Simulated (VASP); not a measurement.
# In16HO24 (a cell with a defect) in VASP: single point with r2SCANh

Aim: the single point of In16HO24 (a cell with a defect) with r2SCANh.

Everything below comes from runs of VASP 6.6.1. Logs are shortened: lines on timing, memory, paths and dates and some standing lists are left out, and cuts for length are marked.

**1. The cell of the first run**

The cell holds a defect, 41 atoms: a = 8.910 Å, b = 8.910 Å, c = 8.910 Å, α = 109.47°, β = 109.47°, γ = 109.47°.

**2. Single point, r2SCANh**

The input, POSCAR:

```
In16HO24
1.0
   -5.1442825100      5.1442825100      5.1442825100
    5.1442825100     -5.1442825100      5.1442825100
    5.1442825100      5.1442825100     -5.1442825100
In O H
16 24 1
Direct
    0.2909587200      0.5339396300      0.7780828200
    0.7122865200      0.4575712700      0.2438293600
   -0.0041194500      0.4943600400      0.0006009300
   -0.0015057300     -0.0077821300      0.4969245300
    0.7500388700      0.2749503300      0.5323265500
    0.2515450400      0.7156098300      0.4624408000
    0.7866624400      0.0299643700      0.7481188300
    0.2160560300      0.9632147100      0.2479852300
    0.5362560100      0.7454233000      0.2873742000
    0.7509785800      0.7785048700      0.0349951800
    0.4955004100     -0.0096816700     -0.0073982600
    0.5267829600      0.5073326200      0.5152776800
    0.2488943300      0.2065425900      0.9618123700
    0.4646734900      0.2428093600      0.7116800700
    0.9424964400      0.2299462000      0.2002802200
    0.0357447900      0.7425564600      0.7827654800
    0.5412039000      0.7678320600      0.5457538800
    0.7806133400      0.5373044100      0.5348866400
    0.5035644800      0.2247309200      0.9565794300
    0.7710294000      0.7207160400      0.2627112700
    0.2355754200      0.4355193500      0.3910294200
    0.2707700500     -0.0046139600      0.0376105100
    0.4550026400      0.4554525300      0.2255314200
    0.9537213100      0.7226597200      0.9912401200
    0.7270133000      0.2175170300      0.2670651000
    0.9606839100      0.4983384700      0.2353875800
    0.2337839300      0.9583356800      0.5049136300
    0.0436448200      0.2652917200      0.0048707400
    0.0368299700      0.4869349400      0.7683958700
    0.7199303400      0.9796260300      0.9465709400
    0.2714881500      0.7296968600      0.2265081200
    0.9945009100      0.9479354500      0.7251901000
    0.7271608400      0.2595400200      0.7712047700
    0.2633877400      0.7440659400      0.7147654900
    0.2271558500      0.2661730900      0.7320446600
    0.4975729300      0.7658452200      0.0449995300
    0.0054010900      0.0412010700      0.2714281500
    0.7671305000      0.0317809900      0.4929396100
    0.5351492200      0.5328014200      0.7684635800
    0.4655165700      0.2246764100      0.4558601600
    0.2423250300      0.4182845000      0.2777615100
```

The input, INCAR.step1:

```
ALGO = Normal
EDIFF = 1E-5
ENCUT = 580
GGA = PE
GGA_COMPAT = F
ISIF = 2
ISMEAR = -1
LASPH = T
LREAL = Auto
LWAVE = T
NBANDS = 202
NELECT = 352.0
NELM = 120
PREC = Accurate
SIGMA = 0.01
```

The input, INCAR.step2:

```
AEXX = 0.1
ALGO = Normal
EDIFF = 1E-6
ENCUT = 580
GGA_COMPAT = F
ISIF = 2
ISMEAR = -1
ISTART = 1
LASPH = T
LCHARG = T
LELF = T
LHFCALC = T
LMIXTAU = T
LREAL = Auto
LVHAR = T
LWAVE = F
METAGGA = R2SCAN
NBANDS = 202
NELECT = 352.0
NELM = 120
PREC = Accurate
PRECFOCK = Fast
SIGMA = 0.01
```

The input, KPOINTS:

```
k-points
0
Gamma
  1 1 1
```

Potentials or basis: VASP PAW PBE potentials, release 64 (In_d, O, H).

Command:

```
cat potpaw_PBE.64/In_d/POTCAR potpaw_PBE.64/O/POTCAR potpaw_PBE.64/H/POTCAR > POTCAR
cp INCAR.step1 INCAR
mpirun -np 1 vasp_gam > vasp.out
cp INCAR.step2 INCAR
mpirun -np 1 vasp_gam > vasp.out
```

OUTCAR:

```text
AEXX = 0.1
   EDIFF = 1E-6
   ENCUT = 580
   ISIF = 2
   ISMEAR = -1
   ISTART = 1
   LASPH = T
   LHFCALC = T
   LREAL = Auto
   METAGGA = R2SCAN
   NELECT = 352.0
   NELM = 120
   PREC = Accurate
   PRECFOCK = Fast

 ion  position               nearest neighbor table
   1  0.291  0.534  0.778-  35 2.11  29 2.13  36 2.14  34 2.19  39 2.21  11 3.33  10 3.35  16 3.38
                            14 3.43  12 3.63   6 3.66   9 3.72  13 3.77   3 3.78   5 3.94   4 3.95
   2  0.712  0.458  0.244-  26 2.15  20 2.16  23 2.24  19 2.24  18 2.24  25 2.26  12 3.35  15 3.35
                            13 3.40   9 3.41  11 3.41   5 3.46   3 3.84  10 3.88  14 3.90   4 3.90
   3  0.996  0.494  0.001-  33 2.20  29 2.20  26 2.21  24 2.21  31 2.22  28 2.23   6 3.37   7 3.39
                            15 3.40  16 3.40   5 3.41   8 3.42   1 3.78   2 3.84  10 3.86  14 3.87
   4  0.998  0.992  0.497-  38 2.20  27 2.20  20 2.20  32 2.21  37 2.21  35 2.22  10 3.37   9 3.37
                             7 3.38  13 3.39   8 3.40  14 3.40   6 3.86   5 3.87   2 3.90  16 3.91
   5  0.750  0.275  0.532-  38 2.14  25 2.17  40 2.23  33 2.25  29 2.25  18 2.25  12 3.32   7 3.38
                            14 3.41   3 3.41  16 3.43   2 3.46  15 3.86   4 3.87   9 3.88   8 3.90
   6  0.252  0.716  0.462-  27 2.14  34 2.14  31 2.21  26 2.26  17 2.26  21 2.30   3 3.37   9 3.38
                             8 3.39  12 3.54  15 3.58   1 3.66  14 3.86   4 3.86  11 3.86   7 3.91
   7  0.787  0.030  0.748-  17 2.16  30 2.18  38 2.23  28 2.23  33 2.24  32 2.25  15 3.34   4 3.38
                             5 3.38   9 3.38   3 3.39  13 3.39  12 3.81  11 3.91   6 3.91  14 3.92
   8  0.216  0.963  0.248-  22 2.17  40 2.17  37 2.25  31 2.26  27 2.26  24 2.26   6 3.39  14 3.40
                             4 3.40  10 3.41  16 3.41   3 3.42  13 3.88  11 3.90   5 3.90   9 3.94
   9  0.536  0.745  0.287-  36 2.15  31 2.18  17 2.23  38 2.23  23 2.25  20 2.25   4 3.37   6 3.38
[... 37 lines left out ...]
  39  0.535  0.533  0.768-  12 2.16  10 2.19   1 2.21  14 2.27
  40  0.466  0.225  0.456-   8 2.17  12 2.22   5 2.23  14 2.23
  41  0.242  0.418  0.278-  21 0.99  15 2.33  12 2.34

  LATTYP: Found a body centered cubic cell.
 ALAT       =    10.2885650200

  Lattice vectors:

 A1 = (  -5.1442825100,   5.1442825100,   5.1442825100)
 A2 = (   5.1442825100,  -5.1442825100,   5.1442825100)
 A3 = (   5.1442825100,   5.1442825100,  -5.1442825100)

Analysis of symmetry for initial positions (statically):
=====================================================================
 Subroutine PRICEL returns:
 Original cell was already a primitive cell.

 Routine SETGRP: Setting up the symmetry group for a
 body centered cubic supercell.

 Subroutine GETGRP returns: Found  1 space group operations
 (whereof  1 operations were pure point group operations)
 out of a pool of 48 trial point group operations.

The static configuration has the point symmetry C_1 .

Analysis of symmetry for dynamics (positions and initial velocities):
=====================================================================
 Subroutine PRICEL returns:
 Original cell was already a primitive cell.

 Routine SETGRP: Setting up the symmetry group for a
 body centered cubic supercell.

 Subroutine GETGRP returns: Found  1 space group operations
 (whereof  1 operations were pure point group operations)
 out of a pool of 48 trial point group operations.

The dynamic configuration has the point symmetry C_1 .

 Subroutine INISYM returns: Found  1 space group operations
 (whereof  1 operations are pure point group operations),
 and found     1 'primitive' translations

----------------------------------------------------------------------------------------

                                     Primitive cell

  volume of cell :     544.5458

  direct lattice vectors                    reciprocal lattice vectors
    -5.144282510  5.144282510  5.144282510     0.000000000  0.097195284  0.097195284
     5.144282510 -5.144282510  5.144282510     0.097195284  0.000000000  0.097195284
     5.144282510  5.144282510 -5.144282510     0.097195284  0.097195284  0.000000000

  length of vectors
     8.910158676  8.910158676  8.910158676     0.137454889  0.137454889  0.137454889

  position of ions in fractional coordinates (direct lattice)
     0.290958720  0.533939630  0.778082820
     0.712286520  0.457571270  0.243829360
     0.995880550  0.494360040  0.000600930
     0.998494270  0.992217870  0.496924530
     0.750038870  0.274950330  0.532326550
     0.251545040  0.715609830  0.462440800
[... 33 lines left out ...]
     0.465516570  0.224676410  0.455860160
     0.242325030  0.418284500  0.277761510

  ion indices of the primitive-cell ions
   primitive index   ion index
                 1           1
                 2           2
                 3           3
                 4           4
                 5           5
                 6           6
[... 33 lines left out ...]
                40          40
                41          41

----------------------------------------------------------------------------------------

 KPOINTS: k-points

Automatic generation of k-mesh.
 Grid dimensions read from file:
 generate k-points for:    1    1    1

 Generating k-lattice:

  Cartesian coordinates                     Fractional coordinates (reciprocal lattice)
     0.000000000  0.097195284  0.097195284     1.000000000  0.000000000  0.000000000
     0.097195284  0.000000000  0.097195284     0.000000000  1.000000000  0.000000000
     0.097195284  0.097195284  0.000000000     0.000000000  0.000000000  1.000000000

  Length of vectors
     0.137454889  0.137454889  0.137454889

  Shift w.r.t. Gamma in fractional coordinates (k-lattice)
     0.000000000  0.000000000  0.000000000

 Subroutine IBZKPT returns following result:
 ===========================================

 Found      1 irreducible k-points:

 Following reciprocal coordinates:
            Coordinates               Weight
  0.000000  0.000000  0.000000      1.000000
   k-points           NKPTS =      1   k-points in BZ     NKDIM =      1   number of bands    NBANDS=    202
   number of dos      NEDOS =    301   number of ions     NIONS =     41
   total plane-waves  NPLWV = 343000
   dimension x,y,z NGX =    70 NGY =   70 NGZ =   70
   dimension x,y,z NGXF=   140 NGYF=  140 NGZF=  140
   ions per type =              16  24   1
   NGX,Y,Z   is equivalent  to a cutoff of  13.06, 13.06, 13.06 a.u.
   NGXF,Y,Z  is equivalent  to a cutoff of  26.12, 26.12, 26.12 a.u.
 SYSTEM =  unknown system
   PREC   = accura    normal or accurate (medium, high low for compatibility)
   ISTART =      1    job   : 0-new  1-cont  2-samecut
   ICHARG =      0    charge: 1-file 2-atom 10-const
   ISPIN  =      1    spin polarized calculation?
   LNONCOLLINEAR =      F non collinear calculations
   LSORBIT =      F    spin-orbit coupling
   LASPH  =      T    aspherical Exc in radial PAW
   ENCUT  =  580.0 eV  42.63 Ry    6.53 a.u.  17.50 17.50 17.50*2*pi/ulx,y,z
   NELM   =    120;   NELMIN=  2; NELMDL=  0     # of ELM steps
   EDIFF  = 0.1E-05   stopping-criterion for ELM
   LREAL  =      T    real-space projection
   EDIFFG = 0.1E-04   stopping-criterion for IOM
   NSW    =      0    number of steps for IOM
   IBRION =     -1    ionic relax: 0-MD 1-quasi-New 2-CG
   NFREE  =      0    steps in history (QN), initial steepest desc. (CG)
   ISIF   =      2    stress and relaxation
   ISYM   =      3    0-nonsym 1-usesym 2-fastsym
   POTIM  = 0.5000    time-step for ionic-motion
   TEBEG  =    0.0;   TEEND  =   0.0 temperature during run
   PSTRESS=    0.0 pullay stress
   NELECT =     352.0000    total number of electrons
   NUPDOWN=      -1.0000    fix difference up-down
   EMIN   =  10.00;   EMAX   =-10.00  energy-range for DOS
   EFERMI =   0.00;   METHOD = LEGACY
   ISMEAR =    -1;   SIGMA  =   0.01  broadening in eV -4-tet -1-fermi 0-gaus
   EFERMI_NEDOS =   21; number of points for ismear=-14 and -15
   IALGO  =     38    algorithm
   IMIX   =      1    mixing-type and parameters
     AMIX     =   0.40;   BMIX     =  1.00
     AMIX_MAG =   1.60;   BMIX_MAG =  1.00
  volume/ion in A,a.u.               =      13.28        89.63
  Fermi-wavevector in a.u.,A,eV,Ry     =   1.415503  2.674914 27.261311  2.003650
  Thomas-Fermi vector in A             =   2.536935
   LORBIT       =      0    0 simple, 1 ext, 2 COOP (PROOUT), +10 PAW based schemes
   METAGGA = R2SCAN    functional components
   LHFCALC =     T    Hartree Fock is set to
   PRECFOCK=fast      Normal, Fast or Accurate (Low or Medium for compatibility)
   ENCUT4O =  -1.0   cutoff for four orbital integrals eV
   NKREDX  =     1    reduce k-point grid by
   NKREDY  =     1    reduce k-point grid by
   NKREDZ  =     1    reduce k-point grid by
   AEXX    =    0.1000 exact exchange contribution
   HFSCREEN=    0.0000 screening length (either q_TF or 0.3 A-1)
   HFSCREENC=   0.0000 screening length for correlation (either q_TF or 0.3 A-1)
   ENCUTFOCK=  -1.0 apply spherical cutoff to Coloumb kernel
   IVDW    =     0    specifies the selected vdW correction
   LEPSILON=     F    determine dielectric tensor
   LRPA    =     F    only Hartree local field effects (RPA)
 non-spin polarized calculation
  energy-cutoff  :      580.00
  volume of cell :      544.55
 maximum number of plane-waves:      8679
 NGX is ok and might be reduce to    70
  NGX = 36; NGY = 36; NGZ = 36

 number of electron     351.9999988 magnetization

 Free energy of the ion-electron system (eV)
  ---------------------------------------------------
  ext. energy  EPLUGINS =         0.00000000
  ---------------------------------------------------
  free energy    TOTEN  =      -584.13991551 eV

  energy without entropy =     -584.13991551  energy(sigma->0) =     -584.13991551

 E-fermi :   4.3287     XC(G=0): -10.4142

 val. band max:        4.0634815082   @ k =   0.0000   0.0000   0.0000
 cond. band min:       6.3359950532   @ k =   0.0000   0.0000   0.0000
 fundamental gap:      2.2725135450
 Fermi energy:         4.3287031931

 k-point     1 :       0.0000    0.0000    0.0000
  band No.  band energies     occupation
      1     -16.4756      2.00000
      2     -14.8419      2.00000
      3     -14.4297      2.00000
      4     -14.3740      2.00000
      5     -14.3110      2.00000
      6     -14.3082      2.00000
[... 180 lines left out ...]
    187      11.0920      0.00000
    188      11.1535      0.00000
 [bands above 188 left out]

------------------------ aborting loop because EDIFF is reached ----------------------------------------

  FORCE on cell =-STRESS in cart. coord.  units (eV):
  Direction    XX          YY          ZZ          XY          YZ          ZX
  --------------------------------------------------------------------------------------
  -------------------------------------------------------------------------------------
  Total      -33.5183497    -31.1618466    -30.4849945      1.0063031      1.9976022     -0.8805459
  in kB      -98.6185893    -91.6852227    -89.6937701      2.9607721      5.8773989     -2.5907659
  external PRESSURE =     -93.3325274 kB  Pullay stress =       0.0000000 kB

 VOLUME and BASIS-vectors are now :
 -----------------------------------------------------------------------------
  energy-cutoff  :      580.00
  volume of cell :      544.55
      direct lattice vectors                 reciprocal lattice vectors
    -5.144282510  5.144282510  5.144282510     0.000000000  0.097195284  0.097195284
     5.144282510 -5.144282510  5.144282510     0.097195284  0.000000000  0.097195284
     5.144282510  5.144282510 -5.144282510     0.097195284  0.097195284  0.000000000

 POSITION                                       TOTAL-FORCE (eV/Angst)
 -----------------------------------------------------------------------------------
      5.25264      2.75272      0.24083         0.092501      0.051193     -0.018830
     -0.05600      2.56465      4.76375         0.013564      0.025059     -0.002932
     -2.57687      2.58305      7.66313        -0.013928     -0.019458      0.023732
      2.52403      2.58861      7.68447         0.006488     -0.000368     -0.015783
      0.29445      5.18243      2.53440        -0.008974     -0.002135      0.000170
      4.76621     -0.00835      2.59639         0.005967     -0.026850      0.040543
[... 33 lines left out ...]
      1.10612      3.58402      1.20547         0.059896      0.050044     -0.022791
      2.33407      0.52370      1.96948         0.298301      0.210160     -0.228878
 -----------------------------------------------------------------------------------
    total drift:                                0.011967     -0.007952     -0.007323

  FREE ENERGIE OF THE ION-ELECTRON SYSTEM (eV)
  ---------------------------------------------------
  free  energy   TOTEN  =      -584.1399155099 eV

  energy  without entropy=     -584.1399155099  energy(sigma->0) =     -584.13991551
```

Run time: 83 min. Hardware: 1 thread of Intel Xeon 8259CL, shared host; peak memory 0.92 GiB.

Results:

- Free energy: -584.1399 eV
- Largest force: 0.431 eV/Å

Forces on the atoms (eV/Å):
```
In   0.093  0.051 -0.019
In   0.014  0.025 -0.003
In  -0.014 -0.019  0.024
In   0.006  0.000 -0.016
In  -0.009 -0.002  0.000
In   0.006 -0.027  0.041
In  -0.017 -0.020 -0.010
In  -0.011  0.012  0.005
In   0.022 -0.010  0.045
In   0.028 -0.003 -0.002
In   0.023  0.052 -0.012
In  -0.045 -0.043 -0.004
In  -0.027  0.006 -0.013
In  -0.019  0.013 -0.029
In  -0.040 -0.025  0.006
In  -0.004 -0.009 -0.025
O   -0.089 -0.033  0.028
O    0.029 -0.005 -0.086
O    0.039 -0.026 -0.056
O    0.039 -0.044 -0.019
O   -0.252 -0.229  0.256
O   -0.076 -0.044 -0.019
O   -0.033  0.042  0.062
O    0.039  0.037  0.015
O   -0.025 -0.037  0.080
O   -0.084  0.023 -0.025
O   -0.028 -0.037  0.037
O   -0.031 -0.060 -0.046
O    0.055 -0.009  0.035
O    0.102  0.069  0.050
O    0.037  0.041 -0.084
O    0.043  0.031  0.057
O   -0.022 -0.023  0.049
O   -0.022  0.059 -0.023
O   -0.010  0.036  0.044
O   -0.071  0.006  0.015
O   -0.034 -0.041 -0.050
O    0.031  0.054 -0.030
O    0.001 -0.069 -0.026
O    0.060  0.050 -0.023
H    0.298  0.210 -0.229
```

Levels at points of the mesh, in eV from the Fermi level:
| k point | band 172 | band 173 | band 174 | band 175 | band 176 | band 177 | band 178 | band 179 | band 180 | band 181 |
| --- | --- | --- | --- | --- | --- | --- | --- | --- | --- | --- |
| (0.00, 0.00, 0.00) | -0.51 | -0.49 | -0.30 | -0.28 | -0.27 | 2.01 | 5.91 | 6.35 | 6.39 | 6.51 |

Caveat: the k points lie up to 0.86 Å⁻¹ apart, too coarse for converged energies, forces and pressures; the cell carries a net charge on a neutralising background, which shifts energy and pressure; the cell is charged against a uniform background, so pressure and absolute levels hang on convention; the PAW data sets were made with another functional, which shifts forces and pressure a little; spin-orbit coupling is left out, which moves the levels of the heavy elements.
